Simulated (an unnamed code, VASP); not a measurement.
CuO in VASP and in the unnamed code

Contents of INCAR:

```
  ALGO = Fast
  EDIFF = 1E-6
  EDIFFG = -0.01
  ENCUT = 600
  GGA = CA
  IBRION = 2
  ISIF = 3
  ISMEAR = 0
  KPAR = 4
  LASPH = T
  LCHARG = F
  LREAL = F
  LWAVE = F
  NELM = 60
  NSW = 80
  PREC = Accurate
  SIGMA = 0.1
```

File KPOINTS:

```
k-points
0
Gamma
  14 14 8
```

The input POSCAR:

```
CuO
1.0
    2.8795009639      0.0000000000      0.0000000000
    0.0390727580      2.8792794796      0.0000000000
    0.0174953863      0.0172449008      5.1763391994
Cu O
2 2
Direct
    0.5000000000      0.0000000000      0.5000000000
    0.0000000000      0.5000000000      0.0000000000
    0.0015760300      0.9983282200      0.2501129000
    0.9984239700      0.0016717800      0.7498871000
```

Input for the unnamed code:

```yaml
crystal:
  lattice:
    - [2.8795009639, 0.0, 0.0]
    - [0.039072758, 2.8792794796, 0.0]
    - [0.0174953863, 0.0172449008, 5.1763391994]
  atoms:
    - { symbol: Cu, position: [0.5, 0.0, 0.5] }
    - { symbol: Cu, position: [0.0, 0.5, 0.0] }
    - { symbol: O, position: [0.00157603, 0.99832822, 0.2501129] }
    - { symbol: O, position: [0.99842397, 0.00167178, 0.7498871] }
basis:
  ecutwfc: 420
kpoints:
  mp_grid: { grid: [14, 14, 8] }
hamiltonian:
  xc: lda
scf:
  occupations: { method: gaussian, width: 0.1 }
output:
  forces: true
  stress: true
  eigenvalues: true
relax:
  adjacent_minimum: "off"
  f_tol: 0.01
  max_steps: 60
  cell: { stress_tol: 0.05 }
```

Alike in both runs: task relaxation of cell and atoms; functional LDA; k mesh 14 × 14 × 8; occupations gaussian, width 0.1 eV; no spin polarisation.

|  | VASP | unnamed code |
| --- | --- | --- |
| version | VASP 6.6.1 | unnamed code |
| potentials or method | VASP PAW LDA potentials, release 64 (Cu, O) | scalar-relativistic, plane waves, PAW |
| plane-wave cutoff (eV) | 600 | 420 |
| valence electrons in the cell | 34 | 50 |

```csv
,VASP,unnamed code,unnamed code less VASP
"gap on the k mesh at the Fermi level, each at its own relaxed structure (eV)",none,none,-
relaxed volume (Å³/atom),10.30,10.26,-0.035
relaxed length of the cell vector where the two differ most in proportion (Å),5.056,5.045,-0.0113
```

LDA's correlation is that of Perdew and Zunger in VASP and of Perdew and Wang (1992) in the unnamed code. A gap of «none» marks a metal or a gap that the smearing closes. VASP's potentials hold 34 valence electrons a cell and the unnamed code's 50, so a difference there can come from the potentials and not from the codes.

How long it took:

|  | VASP | unnamed code |
| --- | --- | --- |
| wall time | not given | 220 s |
| run on | 4 cores (one MPI rank each) | 1 thread |
| processor | virtual AMD Turin | Intel Xeon Platinum 8488C (Sapphire Rapids) |
| launch command | `mpirun -np 4 vasp_std > vasp.out` | `dft run input.yaml --threads 1 --pin off --max-ram 2560MiB --backend cpu --events-out ev --progress --plain --runs-dir out` |

Each time is that of a single run on a shared host, so it is rough. The unnamed code's time covers its whole relaxation, of 8 steps. The unnamed code was a development build.
